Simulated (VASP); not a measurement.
PtSO, a slab with vacuum:

```xyz
3
Lattice="3.3419 0.0000 0.0000 -1.6710 2.8942 0.0000 0.0000 0.0000 29.5034" Properties=species:S:1:pos:R:3 pbc="T T T"
Pt    0.0000    1.9295    8.9783
O     1.6710    0.9647   10.2058
S     1.6710    0.9647    7.8159
```

Base run:

```yaml
Program: VASP 6.6.1
Functional: HSE06
Potentials_or_basis: VASP PAW PBE potentials, release 64 (Pt, O, S)
Cutoff: 520 eV
k_mesh: 6 × 6 × 1
Occupations: gaussian, width 0.01 eV
Spin: no spin polarisation
```

Its results: band gap on the k mesh 1.38 eV (least direct gap 1.60 eV); largest force 0.414 eV/Å.

**Question.** The run is repeated on the same cell with these changes: functional from HSE06 to r2SCAN0. What comes out?

**Answer.** Band gap on the k mesh 2.24 eV (least direct gap 2.46 eV); largest force 0.531 eV/Å.

Caveats: the PAW data sets were made with another functional, which shifts forces and pressure a little; spin-orbit coupling is left out, which moves the levels of the heavy elements.

A k mesh can miss the band edges.

Wall time of the runs with 3 atoms in the input: HSE06 single point, 29 min on one MPI rank of Intel Xeon Platinum 8375C (Ice Lake); r2SCAN0 single point, 42 min on one MPI rank of Intel Xeon Platinum 8259CL (Skylake/Cascade Lake). The times give a sense of scale, and aren't a controlled comparison. The hosts were shared with other jobs.
